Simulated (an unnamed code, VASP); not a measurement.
**Two plane-wave programs on Al3Cu**

```
Al Cu
1.0
     4.01800    0.00000    0.00000
     0.00000    4.01800    0.00000
     0.00000    0.00000    4.01800
Al Cu
3 1
Direct
  0.00000 0.50000 0.50000
  0.50000 0.00000 0.50000
  0.50000 0.50000 0.00000
  0.00000 0.00000 0.00000
```

Alike in both runs: task single point; functional PBEsol; k mesh 12 × 12 × 12; occupations gaussian, width 0.1 eV; no spin polarisation.

|  | VASP | unnamed code |
| --- | --- | --- |
| version | VASP 6.6.1 | unnamed code |
| potentials or method | VASP PAW PBE potentials, release 64 (Al, Cu) | scalar-relativistic, plane waves, PAW |
| plane-wave cutoff (eV) | 520 | 420 |
| valence electrons in the cell | 20 | 28 |

|  | VASP | unnamed code | unnamed code less VASP |
| --- | --- | --- | --- |
| gap on the k mesh at the Fermi level (eV) | none | none | - |
| pressure (GPa) | -7.7 | -7.8 | -0.16 |

VASP's potentials were made for PBE, not for PBEsol. A gap of «none» marks a metal or a gap that the smearing closes. With one functional, cell and mesh, what is left measures potentials, basis and numerics. VASP's potentials hold 20 valence electrons a cell and the unnamed code's 28, so a difference there can come from the potentials and not from the codes.

Time and hardware:

|  | VASP | unnamed code |
| --- | --- | --- |
| wall time | not given | 5.7 s |
| run on | 1 core | 1 thread |
| processor | Intel Xeon Platinum 8375C (Ice Lake) | Intel Xeon 6975P-C (Granite Rapids) |
| launch command | `mpirun -np 1 vasp_std > vasp.out` | `dft run input.yaml --threads 1 --pin off --max-ram 2560MiB --backend cpu --events-out ev --progress --plain --runs-dir out` |

Each time is that of a single run on a shared host, so it is rough. A run may also have computed things that aren't shown. The unnamed code was a development build. These times show the scale of the cost.
